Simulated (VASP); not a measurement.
# SiTeS in VASP: settings compared

Aim: see how the results for SiTeS move with the level of theory and the settings. Levels: PBEsol, PBE. Tasks: single point.

Everything below comes from runs of VASP 6.6.1. Logs are shortened: lines on timing, memory, paths and dates and some standing lists are left out, and cuts for length are marked.

## 1. The cell of the first run

The cell holds a slab with vacuum, 3 atoms: a = 3.539 Å, b = 3.539 Å, c = 29.444 Å, α = 90.00°, β = 90.00°, γ = 120.00°.

## 2. Single point, PBEsol

Contents of INCAR:

```
ALGO     = Normal         # electronic algorithm
DIPOL    = 0.5 0.5 0.306
EDIFF    = 1E-6           # SCF threshold, eV
ENCUT    = 400            # plane-wave cutoff, eV
GGA      = PS             # functional
GGA_COMPAT= False        
IDIPOL   = 3            
ISIF     = 2              # what is computed and relaxed
ISMEAR   = -1             # smearing method
LASPH    = True           # aspherical terms in the spheres
LCHARG   = False          # write CHGCAR
LDIPOL   = True         
LREAL    = False          # projectors in reciprocal space
LWAVE    = False          # write WAVECAR
NBANDS   = 15             # bands
NELM     = 120            # most SCF steps
NELMDL   = -8           
PREC     = Accurate       # precision mode
SIGMA    = 0.02           # smearing width, eV
```

Contents of KPOINTS:

```
k-points
0
Gamma
  6 6 1
```

Contents of POSCAR:

```
SiTeS
1.0
    3.5392658533      0.0000000000      0.0000000000
   -1.7696329266      3.0650941397      0.0000000000
    0.0000000000      0.0000000000     29.4439324216
Si S Te
1 1 1
Direct
    0.0000000000      0.0000000000      0.3106656095
    0.3333333333      0.6666666667      0.3531370927
    0.6666666667      0.3333333333      0.2531943761
```

Potentials or basis: VASP PAW PBE potentials, release 64 (Si, S, Te).

Command:

```bash
cat potpaw_PBE.64/Si/POTCAR potpaw_PBE.64/S/POTCAR potpaw_PBE.64/Te/POTCAR > POTCAR
mpirun -np 1 vasp_std > vasp.out
```

OUTCAR:

```text
EDIFF = 1E-6
   ENCUT = 400
   GGA = PS
   ISIF = 2
   ISMEAR = -1
   LASPH = True
   LREAL = False
   NELM = 120
   NELMDL = -8
   PREC = Accurate

 ion  position               nearest neighbor table
   1  0.000  0.000  0.311-   2 2.40   2 2.40   2 2.40   3 2.65   3 2.65   3 2.65
   2  0.333  0.667  0.353-   1 2.40   1 2.40   1 2.40
   3  0.667  0.333  0.253-   1 2.65   1 2.65   1 2.65

  LATTYP: Found a hexagonal cell.
 ALAT       =     3.5392658533
 C/A-ratio  =     8.3192203248

  Lattice vectors:

 A1 = (   3.5392658533,   0.0000000000,   0.0000000000)
 A2 = (  -1.7696329266,   3.0650941397,   0.0000000000)
 A3 = (   0.0000000000,   0.0000000000,  29.4439324216)

Analysis of symmetry for initial positions (statically):
=====================================================================
 Subroutine PRICEL returns:
 Original cell was already a primitive cell.

 Routine SETGRP: Setting up the symmetry group for a
 hexagonal supercell.

 Subroutine GETGRP returns: Found  6 space group operations
 (whereof  6 operations were pure point group operations)
 out of a pool of 24 trial point group operations.

The static configuration has the point symmetry C_3v.

Analysis of symmetry for dynamics (positions and initial velocities):
=====================================================================
 Subroutine PRICEL returns:
 Original cell was already a primitive cell.

 Routine SETGRP: Setting up the symmetry group for a
 hexagonal supercell.

 Subroutine GETGRP returns: Found  6 space group operations
 (whereof  6 operations were pure point group operations)
 out of a pool of 24 trial point group operations.

The dynamic configuration has the point symmetry C_3v.

 Subroutine INISYM returns: Found  6 space group operations
 (whereof  6 operations are pure point group operations),
 and found     1 'primitive' translations

----------------------------------------------------------------------------------------

                                     Primitive cell

  volume of cell :     319.4132

  direct lattice vectors                    reciprocal lattice vectors
     3.539265853  0.000000000  0.000000000     0.282544471  0.163127127  0.000000000
    -1.769632927  3.065094140  0.000000000     0.000000000  0.326254253  0.000000000
     0.000000000  0.000000000 29.443932422     0.000000000  0.000000000  0.033962855

  length of vectors
     3.539265853  3.539265853 29.443932422     0.326254253  0.326254253  0.033962855

  position of ions in fractional coordinates (direct lattice)
     0.000000000  0.000000000  0.310665609
     0.333333333  0.666666667  0.353137093
     0.666666667  0.333333333  0.253194376

  ion indices of the primitive-cell ions
[... 78 lines left out ...]
     AMIX_MAG =   1.60;   BMIX_MAG =  1.00
  volume/ion in A,a.u.               =     106.47       718.50
  Fermi-wavevector in a.u.,A,eV,Ry     =   0.603481  1.140414  4.955103  0.364190
  Thomas-Fermi vector in A             =   1.656479
   LORBIT       =      0    0 simple, 1 ext, 2 COOP (PROOUT), +10 PAW based schemes
   GGA     = PS    functional components
   LHFCALC =     F    Hartree Fock is set to
   AEXX    =    0.0000 exact exchange contribution
   IVDW    =     0    specifies the selected vdW correction
   LEPSILON=     F    determine dielectric tensor
   LRPA    =     F    only Hartree local field effects (RPA)
 non-spin polarized calculation
  energy-cutoff  :      400.00
  volume of cell :      319.41
 maximum number of plane-waves:      5828
 NGX is ok and might be reduce to    24
   NGX = 11   NGY = 11   NGZ = 97

 number of electron      15.9999996 magnetization

 dipolmoment           0.000000      0.000000      0.040979 electrons x Angstroem

 Free energy of the ion-electron system (eV)
  ---------------------------------------------------
  ext. energy  EPLUGINS =         0.00000000
  ---------------------------------------------------
  free energy    TOTEN  =       -14.12642005 eV

  energy without entropy =      -14.12233594  energy(sigma->0) =      -14.12437800

 E-fermi :  -2.4066     XC(G=0):  -2.4068

 val. band max:       -2.4352061041   @ k =   0.1667  -0.0000   0.0000
 cond. band min:      -2.3344370004   @ k =   0.3333  -0.0000   0.0000
 fundamental gap:      0.1007691036
 Fermi energy:        -2.4066006641

 k-point     1 :       0.0000    0.0000    0.0000
  band No.  band energies     occupation
      1     -17.6694      2.00000
      2     -15.2385      2.00000
      3      -9.0477      2.00000
      4      -4.8356      2.00000
      5      -4.8356      2.00000
      6      -4.7873      2.00000
      7      -2.1784      0.00002
      8      -2.1784      0.00002
      9      -1.5512      0.00000
     10       0.9215      0.00000
     11       1.0298      0.00000
     12       1.0298      0.00000
     13       1.7542      0.00000
     14       2.2662      0.00000
[... 95 lines left out ...]
      2     -13.2487      2.00000
      3     -11.3677      2.00000
      4      -8.1428      2.00000
      5      -7.6871      2.00000
      6      -7.5482      2.00000
      7      -4.7493      2.00000
      8      -4.1425      2.00000
      9      -1.6708      0.00000
     10       1.4606      0.00000
     11       2.4792      0.00000
     12       2.6149      0.00000
     13       4.5291      0.00000
     14       4.6556      0.00000
     15       5.0460      0.00000

------------------------ aborting loop because EDIFF is reached ----------------------------------------

 vacuum level on the upper side and lower side of the slab       (xc-potential included)         0.327        -0.342

  FORCE on cell =-STRESS in cart. coord.  units (eV):
  Direction    XX          YY          ZZ          XY          YZ          ZX
  --------------------------------------------------------------------------------------
  -------------------------------------------------------------------------------------
  Total       -0.8212933     -0.8212933      0.1286597     -0.0000000     -0.0000000      0.0000000
  in kB       -4.1196096     -4.1196096      0.6453572     -0.0000000     -0.0000000      0.0000000
  external PRESSURE =      -2.5312873 kB  Pullay stress =       0.0000000 kB

 VOLUME and BASIS-vectors are now :
 -----------------------------------------------------------------------------
  energy-cutoff  :      400.00
  volume of cell :      319.41
      direct lattice vectors                 reciprocal lattice vectors
     3.539265853  0.000000000  0.000000000     0.282544471  0.163127127  0.000000000
    -1.769632927  3.065094140  0.000000000     0.000000000  0.326254253  0.000000000
     0.000000000  0.000000000 29.443932422     0.000000000  0.000000000  0.033962855

 POSITION                                       TOTAL-FORCE (eV/Angst)
 -----------------------------------------------------------------------------------
      0.00000      0.00000      9.14722         0.000000     -0.000000      0.183965
     -0.00000      2.04340     10.39774        -0.000000     -0.000000     -0.057736
      1.76963      1.02170      7.45504         0.000000      0.000000     -0.126230
 -----------------------------------------------------------------------------------
    total drift:                               -0.000000     -0.000000      0.000363

  FREE ENERGIE OF THE ION-ELECTRON SYSTEM (eV)
  ---------------------------------------------------
  free  energy   TOTEN  =       -14.1264200478 eV

  energy  without entropy=      -14.1223359422  energy(sigma->0) =      -14.12437800

 vacuum level on the upper side and lower side of the slab         2.754         2.069
```

OSZICAR:

```text
N       E                     dE             d eps       ncg     rms          rms(c)
DAV:   1     0.106470115933E+03    0.10647E+03   -0.39078E+03   210   0.580E+02
DAV:   2    -0.225791612521E+01   -0.10873E+03   -0.10101E+03   345   0.122E+02
DAV:   3    -0.139861769149E+02   -0.11728E+02   -0.11459E+02   294   0.507E+01
[... 19 lines left out ...]
DAV:  23    -0.141264131337E+02   -0.53757E-05   -0.25773E-07   226   0.156E-03    0.108E-03
DAV:  24    -0.141264170605E+02   -0.39268E-05   -0.58039E-08   231   0.926E-04    0.469E-04
DAV:  25    -0.141264182842E+02   -0.12237E-05   -0.38160E-08   203   0.571E-04    0.283E-04
DAV:  26    -0.141264196775E+02   -0.13933E-05   -0.21650E-08   203   0.547E-04    0.313E-04
DAV:  27    -0.141264200478E+02   -0.37038E-06   -0.55765E-09   224   0.250E-04
   1 F= -.14126420E+02 E0= -.14124378E+02  d E =-.408411E-02
```

It used 57 s of CPU time on 1 thread of Intel(R) Xeon(R) Processor (Emerald Rapids) (shared host).

Results:

| Item | Value |
| --- | --- |
| Free energy | -14.1264 eV |
| Largest force | 0.184 eV/Å |
| Band gap on the k mesh | zero (bands 8 and 9 overlap by 0.90 eV) |

Forces in eV/Å, atoms in the order of the input:
```
Si   0.000  0.000  0.184
S    0.000  0.000 -0.058
Te   0.000  0.000 -0.126
```

Caveat: the PAW data sets were made with another functional, which shifts forces and pressure a little; spin-orbit coupling is left out, which moves the levels of the heavy elements.

[end of part 1 of 2]

The gap in the log of VASP goes by the Fermi energy; the results here count the filled bands.